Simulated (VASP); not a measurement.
# NiO (C222_1) in VASP: notebook

The runs below take NiO through single point, relaxation of cell and atoms, with PBE.

All numbers are computed with VASP 6.6.1; they aren't measurements. Logs are shortened: lines on timing, memory, paths and dates and some standing lists are left out, and cuts for length are marked.

**1. The cell of the first run**

Symmetry: C222_1, No. 20, orthorhombic system. Conventional cell: a = 4.072 Å, b = 4.803 Å, c = 4.256 Å, α = 90.00°, β = 90.00°, γ = 90.00°. Ni (site symmetry 2) has 4 O at 1.89 to 1.97 Å within 2.5 Å. Within 2.5 Å of O (site symmetry 2) lie 4 Ni at 1.89 to 1.97 Å.

**2. Single point, PBE, collinear spin, ferromagnetic start**

INCAR

```
ALGO = Normal
EDIFF = 1E-7
ENCUT = 520
GGA = PE
ISIF = 2
ISMEAR = 0
ISPIN = 2
LASPH = T
LCHARG = T
LELF = T
LMAXMIX = 4
LORBIT = 11
LREAL = F
LVHAR = T
LWAVE = F
MAGMOM = 2 2 0 0
NBANDS = 28
NELM = 150
PREC = Accurate
SIGMA = 0.1
```

KPOINTS

```
k-points
0
Gamma
  6 6 6
```

POSCAR

```
NiO
1.0
    2.0360468269     -2.4015682191      0.0000000000
    2.0360468269      2.4015682191      0.0000000000
    0.0000000000      0.0000000000      4.2559905957
Ni O
2 2
Direct
    0.3183900889      0.3183900889      0.5000000000
    0.6816099111      0.6816099111      0.0000000000
    0.2136465215      0.7863534785      0.7500000000
    0.7863534785      0.2136465215      0.2500000000
```

Potentials or basis: VASP PAW PBE potentials, release 64 (Ni, O).

Started as:

```console
cat potpaw_PBE.64/Ni/POTCAR potpaw_PBE.64/O/POTCAR > POTCAR
mpirun -np 1 vasp_std > vasp.out
```

OUTCAR:

```text
EDIFF = 1E-7
   ENCUT = 520
   GGA = PE
   ISIF = 2
   ISMEAR = 0
   ISPIN = 2
   LASPH = T
   LORBIT = 11
   LREAL = F
   NELM = 150
   PREC = Accurate

 ion  position               nearest neighbor table
   1  0.318  0.318  0.500-   3 1.89   4 1.89   3 1.97   4 1.97   2 2.59   2 2.59
   2  0.682  0.682  0.000-   3 1.89   4 1.89   3 1.97   4 1.97   1 2.59   1 2.59
   3  0.214  0.786  0.750-   1 1.89   2 1.89   1 1.97   2 1.97
   4  0.786  0.214  0.250-   1 1.89   2 1.89   1 1.97   2 1.97

  LATTYP: Found a base centered orthorhombic cell.
 ALAT       =     4.0720936538
 B/A-ratio  =     1.1795250420
 C/A-ratio  =     1.0451602928

  Lattice vectors:

 A1 = (   2.0360468269,  -2.4015682191,   0.0000000000)
 A2 = (   2.0360468269,   2.4015682191,   0.0000000000)
 A3 = (   0.0000000000,   0.0000000000,   4.2559905957)

Analysis of symmetry for initial positions (statically):
=====================================================================
 Subroutine PRICEL returns:
 Original cell was already a primitive cell.

 Routine SETGRP: Setting up the symmetry group for a
 base centered orthorhombic supercell.

 Subroutine GETGRP returns: Found  4 space group operations
 (whereof  2 operations were pure point group operations)
 out of a pool of  8 trial point group operations.

The static configuration has the point symmetry C_2 .
 The point group associated with its full space group is D_2 .

Analysis of symmetry for dynamics (positions and initial velocities):
=====================================================================
 Subroutine PRICEL returns:
 Original cell was already a primitive cell.

 Routine SETGRP: Setting up the symmetry group for a
 base centered orthorhombic supercell.

 Subroutine GETGRP returns: Found  4 space group operations
 (whereof  2 operations were pure point group operations)
 out of a pool of  8 trial point group operations.

The dynamic configuration has the point symmetry C_2 .
 The point group associated with its full space group is D_2 .

Analysis of structural, dynamic, and magnetic symmetry:
=====================================================================
 Subroutine PRICEL returns:
 Original cell was already a primitive cell.

 Routine SETGRP: Setting up the symmetry group for a
 base centered orthorhombic supercell.

 Subroutine GETGRP returns: Found  4 space group operations
 (whereof  2 operations were pure point group operations)
 out of a pool of  8 trial point group operations.

The overall configuration has the point symmetry C_2 .
 The point group associated with its full space group is D_2 .

 Subroutine INISYM returns: Found  4 space group operations
 (whereof  2 operations are pure point group operations),
 and found     1 'primitive' translations

----------------------------------------------------------------------------------------

                                     Primitive cell

  volume of cell :      41.6211

  direct lattice vectors                    reciprocal lattice vectors
     2.036046827 -2.401568219  0.000000000     0.245573920 -0.208197292  0.000000000
     2.036046827  2.401568219  0.000000000     0.245573920  0.208197292  0.000000000
     0.000000000  0.000000000  4.255990596     0.000000000  0.000000000  0.234962925

  length of vectors
     3.148494337  3.148494337  4.255990596     0.321951336  0.321951336  0.234962925

  position of ions in fractional coordinates (direct lattice)
     0.318390089  0.318390089  0.500000000
     0.681609911  0.681609911  0.000000000
     0.213646522  0.786353478  0.750000000
     0.786353478  0.213646522  0.250000000

  ion indices of the primitive-cell ions
   primitive index   ion index
                 1           1
                 2           2
                 3           3
                 4           4

----------------------------------------------------------------------------------------

 KPOINTS: k-points

Automatic generation of k-mesh.
 Grid dimensions read from file:
 generate k-points for:    6    6    6

 Generating k-lattice:

  Cartesian coordinates                     Fractional coordinates (reciprocal lattice)
     0.040928987 -0.034699549  0.000000000     0.166666667  0.000000000  0.000000000
     0.040928987  0.034699549  0.000000000     0.000000000  0.166666667  0.000000000
     0.000000000  0.000000000  0.039160488     0.000000000  0.000000000  0.166666667

  Length of vectors
     0.053658556  0.053658556  0.039160488

  Shift w.r.t. Gamma in fractional coordinates (k-lattice)
     0.000000000  0.000000000  0.000000000

 Subroutine IBZKPT returns following result:
 ===========================================

 Found     52 irreducible k-points:

 Following reciprocal coordinates:
            Coordinates               Weight
  0.000000  0.000000  0.000000      1.000000
  0.166667 -0.000000  0.000000      4.000000
  0.333333 -0.000000  0.000000      4.000000
  0.500000  0.000000  0.000000      2.000000
  0.166667  0.166667  0.000000      2.000000
  0.333333  0.166667  0.000000      4.000000
[... 16 lines left out ...]
  0.333333  0.333333  0.166667      4.000000
  0.500000  0.333333  0.166667      8.000000
 [... further k-points ...]
   k-points           NKPTS =     52   k-points in BZ     NKDIM =     52   number of bands    NBANDS=     28
   number of dos      NEDOS =    301   number of ions     NIONS =      4
   total plane-waves  NPLWV =  18432
   dimension x,y,z NGX =    24 NGY =   24 NGZ =   32
   dimension x,y,z NGXF=    48 NGYF=   48 NGZF=   64
   ions per type =               2   2
   NGX,Y,Z   is equivalent  to a cutoff of  12.67, 12.67, 12.50 a.u.
   NGXF,Y,Z  is equivalent  to a cutoff of  25.34, 25.34, 25.00 a.u.
 SYSTEM =  unknown system
   PREC   = accura    normal or accurate (medium, high low for compatibility)
   ISTART =      0    job   : 0-new  1-cont  2-samecut
   ICHARG =      2    charge: 1-file 2-atom 10-const
   ISPIN  =      2    spin polarized calculation?
   LNONCOLLINEAR =      F non collinear calculations
   LSORBIT =      F    spin-orbit coupling
   LASPH  =      T    aspherical Exc in radial PAW
   ENCUT  =  520.0 eV  38.22 Ry    6.18 a.u.   5.85  5.85  7.91*2*pi/ulx,y,z
   NELM   =    150;   NELMIN=  2; NELMDL= -5     # of ELM steps
   EDIFF  = 0.1E-06   stopping-criterion for ELM
   LREAL  =      F    real-space projection
   EDIFFG = 0.1E-05   stopping-criterion for IOM
   NSW    =      0    number of steps for IOM
   IBRION =     -1    ionic relax: 0-MD 1-quasi-New 2-CG
   NFREE  =      0    steps in history (QN), initial steepest desc. (CG)
   ISIF   =      2    stress and relaxation
   ISYM   =      2    0-nonsym 1-usesym 2-fastsym
   POTIM  = 0.5000    time-step for ionic-motion
   TEBEG  =    0.0;   TEEND  =   0.0 temperature during run
   PSTRESS=    0.0 pullay stress
   NELECT =      32.0000    total number of electrons
   NUPDOWN=      -1.0000    fix difference up-down
   EMIN   =  10.00;   EMAX   =-10.00  energy-range for DOS
   EFERMI =   0.00;   METHOD = LEGACY
   ISMEAR =     0;   SIGMA  =   0.10  broadening in eV -4-tet -1-fermi 0-gaus
   EFERMI_NEDOS =   21; number of points for ismear=-14 and -15
   IALGO  =     38    algorithm
   IMIX   =      4    mixing-type and parameters
     AMIX     =   0.40;   BMIX     =  1.00
     AMIX_MAG =   1.60;   BMIX_MAG =  1.00
  volume/ion in A,a.u.               =      10.41        70.22
  Fermi-wavevector in a.u.,A,eV,Ry     =   1.499755  2.834126 30.603117  2.249266
  Thomas-Fermi vector in A             =   2.611344
   LORBIT       =     11    0 simple, 1 ext, 2 COOP (PROOUT), +10 PAW based schemes
   GGA     = PE    functional components
   LHFCALC =     F    Hartree Fock is set to
   AEXX    =    0.0000 exact exchange contribution
   IVDW    =     0    specifies the selected vdW correction
   LEPSILON=     F    determine dielectric tensor
   LRPA    =     F    only Hartree local field effects (RPA)
 spin polarized calculation
 Gauss-broadening in eV      SIGMA  =   0.10
  energy-cutoff  :      520.00
  volume of cell :       41.62
 maximum number of plane-waves:      1140
   NGX = 11   NGY = 11   NGZ = 15

 number of electron      31.9999969 magnetization       1.7495679

 Free energy of the ion-electron system (eV)
  ---------------------------------------------------
  ext. energy  EPLUGINS =         0.00000000
  ---------------------------------------------------
  free energy    TOTEN  =       -23.04709873 eV

  energy without entropy =      -23.02637681  energy(sigma->0) =      -23.03673777

 E-fermi :   6.1756     XC(G=0): -11.7257

 val. band max:        6.1654264832   @ k =   0.5000   0.1667   0.1667
 cond. band min:       6.1761859697   @ k =   0.3333   0.1667   0.3333
 fundamental gap:      0.0107594865
 Fermi energy:         6.1755895583

 spin component 1

 k-point     1 :       0.0000    0.0000    0.0000
  band No.  band energies     occupation
      1     -13.9518      1.00000
      2     -12.7937      1.00000
      3      -0.9193      1.00000
      4       0.2534      1.00000
      5       0.4452      1.00000
      6       0.4844      1.00000
[... 20 lines left out ...]
     27      24.1713      0.00000
[... 691 lines left out ...]
      6       0.7824      1.00000
[... 20 lines left out ...]
     27      23.2433      0.00000
     28      23.9521      0.00000

 [... further k-points ...]

 spin component 2

 k-point     1 :       0.0000    0.0000    0.0000
  band No.  band energies     occupation
      1     -13.7110      1.00000
      2     -12.5235      1.00000
      3      -0.6683      1.00000
      4       0.6543      1.00000
      5       0.8585      1.00000
      6       0.8770      1.00000
[... 20 lines left out ...]
     27      24.2969      0.00000
[... 691 lines left out ...]
      6       1.1126      1.00000
[... 20 lines left out ...]
     27      23.3816      0.00000
     28      24.1058      0.00000

 [... further k-points ...]
[... 5 lines left out ...]
  --------------------------------------------------------------------------------------
  -------------------------------------------------------------------------------------
  Total        0.4756872      0.4271083      0.5635566      0.0000000      0.0000000      0.0000000
  in kB       18.3112796     16.4412646     21.6937571      0.0000000      0.0000000      0.0000000
  external PRESSURE =      18.8154338 kB  Pullay stress =       0.0000000 kB

 VOLUME and BASIS-vectors are now :
 -----------------------------------------------------------------------------
  energy-cutoff  :      520.00
  volume of cell :       41.62
      direct lattice vectors                 reciprocal lattice vectors
     2.036046827 -2.401568219  0.000000000     0.245573920 -0.208197292  0.000000000
     2.036046827  2.401568219  0.000000000     0.245573920  0.208197292  0.000000000
     0.000000000  0.000000000  4.255990596     0.000000000  0.000000000  0.234962925

 POSITION                                       TOTAL-FORCE (eV/Angst)
 -----------------------------------------------------------------------------------
      1.29651      0.00000      2.12800        -0.156474      0.000000      0.000000
      2.77558      0.00000      0.00000         0.156474      0.000000      0.000000
      2.03605      1.37539      3.19199         0.000000      0.012302     -0.000000
      2.03605     -1.37539      1.06400         0.000000     -0.012302      0.000000
 -----------------------------------------------------------------------------------
    total drift:                               -0.000000     -0.000000     -0.000000

  FREE ENERGIE OF THE ION-ELECTRON SYSTEM (eV)
  ---------------------------------------------------
  free  energy   TOTEN  =       -23.0470987303 eV

  energy  without entropy=      -23.0263768083  energy(sigma->0) =      -23.03673777

 total charge

# of ion       s       p       d       tot
------------------------------------------
    1        0.402   0.518   8.302   9.222
    2        0.402   0.518   8.302   9.222
    3        1.568   3.391   0.000   4.959
    4        1.568   3.391   0.000   4.959
--------------------------------------------------
tot          3.940   7.818  16.605  28.363

 magnetization (x)

# of ion       s       p       d       tot
------------------------------------------
    1        0.003   0.015   0.689   0.707
    2        0.003   0.015   0.689   0.707
    3        0.008   0.137   0.000   0.145
    4        0.008   0.137   0.000   0.145
--------------------------------------------------
tot          0.023   0.303   1.378   1.704
```

Run time: 45 s. Hardware: 1 thread of Intel Xeon 6975P-C (Granite Rapids), shared host; peak memory 0.21 GiB.

What came out:

| Item | Value |
| --- | --- |
| Free energy | -23.0471 eV |
| Pressure | 1.9 GPa |
| Largest force | 0.156 eV/Å |
| Net moment | 1.75 μB per cell |
| Site moments | Ni +0.71; O +0.14 μB |
| Valence electrons inside the program's atomic spheres | Ni 9.22; O 4.96 |

Forces on the atoms (eV/Å):
```
Ni  -0.156  0.000  0.000
Ni   0.156  0.000  0.000
O    0.000  0.012  0.000
O    0.000 -0.012  0.000
```

Caveat: semilocal functionals often make such compounds metallic where correlation or magnetic order opens a gap, which also shifts bond lengths.

**3. Single point, PBE**

INCAR

```
  ALGO = Normal
  EDIFF = 1E-7
  ENCUT = 520
  GGA = PE
  ISIF = 2
  ISMEAR = 0
  LASPH = T
  LCHARG = T
  LELF = T
  LREAL = F
  LVHAR = T
  LWAVE = F
  NBANDS = 24
  NELM = 80
  PREC = Accurate
  SIGMA = 0.1
```

KPOINTS

```
k-points
0
Gamma
  14 14 12
```

POSCAR

```
NiO
1.0
    2.0348864212     -2.4011384687      0.0000000000
    2.0348864212      2.4011384687      0.0000000000
    0.0000000000      0.0000000000      4.2606158739
Ni O
2 2
Direct
    0.3178139831      0.3178139831      0.5000000000
    0.6821860169      0.6821860169      0.0000000000
    0.2138308252      0.7861691748      0.7500000000
    0.7861691748      0.2138308252      0.2500000000
```

Potentials or basis: VASP PAW PBE potentials, release 64 (Ni, O).

Started as:

```console
cat potpaw_PBE.64/Ni/POTCAR potpaw_PBE.64/O/POTCAR > POTCAR
mpirun -np 1 vasp_std > vasp.out
```

Wall time 2 min (1 thread of Intel Xeon 6975P-C (Granite Rapids), shared host); peak memory 0.41 GiB.

It converged, with:

```yaml
Free_energy: -23.0026 eV
Pressure: 0.4 GPa
Largest_force: 0.033 eV/Å
Band_gap_on_the_k_mesh: zero (band 16 reaches 6.69 eV, above the bottom of band 17 at 6.02 eV)
```

Forces in eV/Å, atoms in the order of the input:
```
Ni  -0.033  0.000  0.000
Ni   0.033  0.000  0.000
O    0.000  0.027  0.000
O    0.000 -0.027  0.000
```

Stress tensor (GPa, compression positive):
```
0.21 0.00 0.00
0.00 0.54 0.00
0.00 0.00 0.58
```

Levels at points of the mesh, in eV from the Fermi level:
```csv
k point,band 13,band 14,band 15,band 16,band 17,band 18,band 19,band 20
"(0.00, 0.00, 0.00)",-0.99,-0.84,-0.62,0.47,0.96,1.13,1.47,5.65
"(0.50, 0.00, 0.00)",-1.03,-0.86,-0.69,-0.66,0.24,0.58,5.74,6.74
"(0.50, 0.50, 0.00)",-1.24,-1.24,-1.07,-0.81,-0.13,-0.07,5.82,6.09
"(0.00, 0.00, 0.50)",-0.76,-0.76,0.26,0.26,0.55,0.55,4.01,4.01
"(0.50, 0.00, 0.50)",-1.30,-1.30,-0.20,-0.20,0.45,0.45,6.14,6.14
"(0.50, 0.50, 0.50)",-1.31,-1.31,-0.93,-0.93,-0.13,-0.13,7.09,7.09
```

Caveat: the run has no spin polarisation; semilocal functionals often make such compounds metallic where correlation or magnetic order opens a gap, which also shifts bond lengths. With open d or f shells a metallic result of PBE can be an artefact of self-interaction; +U or a hybrid may open a gap.

**4. Relaxation of cell and atoms, PBE, collinear spin, ferromagnetic start**

This run uses another cell than the first one, of 7.47 Å³/atom, 0.718 times its volume.

INCAR

```
SYSTEM = NiO
PREC = Accurate
ENCUT = 600
EDIFF = 1E-6
ISMEAR = 0
SIGMA = 0.1
LREAL = .False.
LASPH = .True.
NELM = 150
ALGO = Normal
ISIF = 3
LWAVE = .False.
LCHARG = .False.
ISPIN = 2
MAGMOM = 2 2 0 0
LORBIT = 11
LMAXMIX = 4
GGA = PE
IBRION = 2
NSW = 90
EDIFFG = -0.04
```

KPOINTS

```
Automatic mesh
0
Gamma
  6 6 6
  0 0 0
```

POSCAR

```
NiO
1.0
    2.1944783500     -2.1944783500      0.0000000000
    2.1944783500      2.1944783500      0.0000000000
    0.0000000000      0.0000000000      3.1034610500
Ni O
2 2
Direct
    0.3750000000      0.3750000000      0.5000000000
    0.6250000000      0.6250000000      0.0000000000
    0.1250000000      0.8750000000      0.7500000000
    0.8750000000      0.1250000000      0.2500000000
```

Started as:

```console
cat potpaw_PBE.64/Ni/POTCAR potpaw_PBE.64/O/POTCAR > POTCAR
mpirun -np 1 vasp_std > vasp.out
```

It took 7 min on 1 thread of Intel Xeon 6975P-C (Granite Rapids), shared host; peak memory 0.23 GiB.

Results (log left out):

- Free energy: -22.8980 eV
- Relaxed volume: 10.29 Å³/atom
- Relaxed cell: a = 3.250 Å, b = 3.250 Å, c = 3.948 Å, α = 90.00°, β = 90.00°, γ = 99.32°
- Space group after relaxing (to 0.05 Å): C222_1 (No. 20)
- Energy gained by relaxing: 1454.1 meV/atom
- Ionic steps: 14
- Pressure after relaxing: -0.1 GPa
- Largest force after relaxing: 0.025 eV/Å
- Band gap on the k mesh: zero (filled and empty bands overlap)
- Net moment: 0.00 μB per cell
- Valence electrons inside the program's atomic spheres: Ni 9.24; O 4.97

Forces on the atoms (eV/Å):
```
Ni   0.021  0.000  0.000
Ni  -0.021  0.000  0.000
O    0.000  0.025  0.000
O    0.000 -0.025  0.000
```

Stress tensor (GPa, compression positive):
```
 0.37  0.00  0.00
 0.00 -0.15  0.00
 0.00  0.00 -0.41
```

Step by step:
| step | energy change (eV) | largest force (eV/Å) | pressure (GPa) | volume (Å³) |
| --- | --- | --- | --- | --- |
| 1 | 0.0000 | 6.6810 | 104.59 | 29.89 |
| 2 | -3.4810 | 1.5606 | -32.27 | 55.77 |
| 3 | -4.7938 | 2.5396 | -12.37 | 42.68 |
| 4 | -5.5445 | 1.0547 | 2.43 | 39.79 |
| 5 | -5.6012 | 0.3628 | 10.21 | 38.78 |
| 6 | -5.7592 | 0.1708 | -0.31 | 41.22 |
| 7 | -5.7647 | 0.1813 | -2.57 | 41.83 |
| 8 | -5.7912 | 0.0622 | -0.56 | 41.43 |
| 9 | -5.7991 | 0.0783 | 1.22 | 41.07 |
| 10 | -5.8079 | 0.0889 | -1.08 | 41.48 |
| 11 | -5.8081 | 0.0971 | -1.52 | 41.55 |
| 12 | -5.8145 | 0.0769 | -0.51 | 41.28 |
| 13 | -5.8155 | 0.0635 | 0.06 | 41.13 |
| 14 | -5.8163 | 0.0252 | -0.06 | 41.16 |

Final structure:
```
CELL_PARAMETERS angstrom
2.10388 -2.47737 0.00000
2.10388 2.47737 0.00000
0.00000 0.00000 3.94845
ATOMIC_POSITIONS crystal
Ni 0.30698 0.30698 0.50000
Ni 0.69302 0.69302 0.00000
O 0.21724 0.78276 0.75000
O 0.78276 0.21724 0.25000
```

Levels at points of the mesh, in eV from the Fermi level:
Spin up:
```csv
k point,band 12,band 13,band 14,band 15,band 16,band 17,band 18,band 19,band 20,band 21
"(0.00, 0.00, 0.00)",-1.53,-0.84,-0.68,-0.64,0.33,0.99,1.17,1.43,5.80,10.33
"(0.50, 0.00, 0.00)",-1.48,-1.20,-0.87,-0.54,-0.41,0.23,0.54,5.52,6.65,9.66
"(0.00, 0.00, 0.50)",-1.74,-0.65,-0.65,0.32,0.32,0.63,0.63,4.30,4.30,11.41
"(0.50, 0.50, 0.00)",-1.68,-1.23,-1.22,-1.07,-0.65,-0.27,-0.17,5.76,6.38,9.36
"(0.00, 0.50, 0.50)",-1.60,-1.23,-1.23,-0.14,-0.14,0.39,0.39,6.01,6.01,8.61
"(0.50, 0.50, 0.50)",-1.81,-1.51,-1.51,-0.95,-0.95,-0.07,-0.07,7.28,7.28,10.19
```
Spin down:
| k point | band 14 | band 15 | band 16 | band 17 | band 18 | band 19 |
| --- | --- | --- | --- | --- | --- | --- |
| (0.00, 0.00, 0.00) | -0.68 | -0.64 | 0.33 | 0.99 | 1.17 | 1.43 |
| (0.50, 0.00, 0.00) | -0.87 | -0.54 | -0.41 | 0.23 | 0.54 | 5.52 |
| (0.00, 0.00, 0.50) | -0.65 | 0.32 | 0.32 | 0.63 | 0.63 | 4.30 |
| (0.50, 0.50, 0.00) | -1.22 | -1.07 | -0.65 | -0.28 | -0.17 | 5.76 |
| (0.00, 0.50, 0.50) | -1.23 | -0.14 | -0.14 | 0.39 | 0.39 | 6.01 |
| (0.50, 0.50, 0.50) | -1.51 | -0.95 | -0.95 | -0.07 | -0.07 | 7.28 |

Caveat: the starting moments collapsed, and a magnetic state may lie lower; the volume moved by over 15 % at a fixed basis, so the end points are rough; semilocal functionals often make such compounds metallic where correlation or magnetic order opens a gap, which also shifts bond lengths.
